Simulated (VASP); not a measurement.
## CdSiN2: single point with r2SCAN

The system is CdSiN2.

```
CELL_PARAMETERS angstrom
3.14819 0.00000 0.00000
-1.57409 2.72641 0.00000
0.00000 0.00000 5.80147
ATOMIC_POSITIONS crystal
Cd 0.33333 0.66667 0.01073
Si 0.66667 0.33333 0.52360
N 0.33333 0.66667 0.40993
N 0.66667 0.33333 0.80574
```

| Item | Value |
| --- | --- |
| Program | VASP 6.6.1 |
| Task | single point |
| Functional | r2SCAN |
| Potentials or basis | VASP PAW PBE potentials, release 64 (Cd, Si, N) |
| Cutoff | 660 eV |
| k mesh | 9 × 9 × 4 |
| Occupations | fermi-dirac, width 0.02 eV |
| Spin | no spin polarisation |

```
Pressure               : -3.9 GPa
Largest force          : 0.404 eV/Å
Band gap on the k mesh : zero (filled and empty bands touch)
```

Forces in eV/Å, atoms in the order of the input:
```
Cd   0.000  0.000 -0.116
Si   0.000  0.000  0.404
N    0.000  0.000  0.072
N    0.000  0.000 -0.360
```

Stress tensor (GPa, compression positive):
```
-3.09  0.00  0.00
 0.00 -3.09  0.00
 0.00  0.00 -5.60
```

Levels at points of the mesh, in eV from the Fermi level:
| k point | band 10 | band 11 | band 12 | band 13 | band 14 | band 15 | band 16 | band 17 |
| --- | --- | --- | --- | --- | --- | --- | --- | --- |
| (0.00, 0.00, 0.00) | -4.30 | -2.84 | -0.28 | -0.02 | -0.02 | 2.83 | 6.71 | 6.71 |
| (0.00, 0.00, 0.50) | -4.24 | -4.24 | -0.10 | -0.10 | 1.29 | 2.48 | 6.66 | 6.77 |

Run time: 4.1 min on 1 thread of Intel Xeon 8481C (shared host), peak memory 0.24 GiB.

Caveat: the cell stands under tension; semilocal functionals underestimate gaps, and a narrow one can read as zero; the PAW data sets were made with another functional, which shifts forces and pressure a little.
